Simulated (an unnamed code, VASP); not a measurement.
Two plane-wave programs on InP

```
CELL_PARAMETERS angstrom
0.00000 2.97919 2.92508
2.97919 0.00000 2.92508
2.97919 2.97919 0.00000
ATOMIC_POSITIONS crystal
In 0.00000 0.00000 0.00000
P 0.25000 0.25000 0.25000
```

Change from the starting cell: epitaxial_xy strain +0.9%.

Alike in both runs: task single point; functional HSE06; k mesh 6 × 6 × 6; no spin polarisation.

```csv
,VASP,unnamed code
version,VASP 6.6.1,unnamed code
potentials or method,"VASP PAW PBE potentials, release 64 (In_d, P)","plane waves, PAW"
plane-wave cutoff (eV),520,420
occupations,"gaussian, width 0.01 eV",fixed
valence electrons in the cell,18,18
```

|  | VASP | unnamed code | unnamed code less VASP |
| --- | --- | --- | --- |
| gap on the k mesh at the Fermi level (eV) | 1.25 | 1.25 | +0.003 |
| pressure (GPa) | -0.9 | -0.7 | +0.16 |
| traceless stress, the component that is largest in VASP (GPa) | 0.56 | 0.56 | -0.002 |

The unnamed code's warnings: stress exchange threshold loose, stress scf threshold loose.
